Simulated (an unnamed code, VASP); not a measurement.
# Two plane-wave programs on MgS

```
Mg S
1.0
     3.99625    0.00000    0.00000
     0.00000    5.65155    0.00000
     0.00000    0.00000    3.99625
Mg S
2 2
Direct
  0.00000 0.00000 0.00000
  0.50000 0.50000 0.50000
  0.50000 0.25000 0.00000
  0.00000 0.75000 0.50000
```

Alike in both runs: task single point; functional PBEsol; k mesh 4 × 4 × 4; occupations gaussian, width 0.1 eV; no spin polarisation.

|  | VASP | unnamed code |
| --- | --- | --- |
| version | VASP 6.6.1 | unnamed code |
| potentials or method | VASP PAW PBE potentials, release 64 (Mg, S) | scalar-relativistic, plane waves, PAW |
| plane-wave cutoff (eV) | 600 | 420 |
| valence electrons in the cell | 16 | 32 |

|  | VASP | unnamed code | unnamed code less VASP |
| --- | --- | --- | --- |
| gap on the k mesh at the Fermi level (eV) | 3.32 | 3.32 | -0.002 |
| least direct gap on the mesh (eV) | 3.32 | 3.32 | -0.002 |

VASP's potentials were made for PBE, not for PBEsol, and the unnamed code warns of the same on its side. VASP's potentials hold 16 valence electrons a cell and the unnamed code's 32, so a difference there can come from the potentials and not from the codes. The unnamed code's warnings: structure snapped to symmetry.

Run times:

- unnamed code: 1.1 s of wall time on 2 threads of an AMD EPYC 7R13 (Zen 3), started by `dft run input.yaml --threads 2 --pin off --max-ram 32768MiB --backend cpu --events-out ev --progress --plain --runs-dir out`.

Each time is that of a single run on a host shared with other jobs, which can slow it. A time includes anything else that the run computed. The unnamed code was a development build.
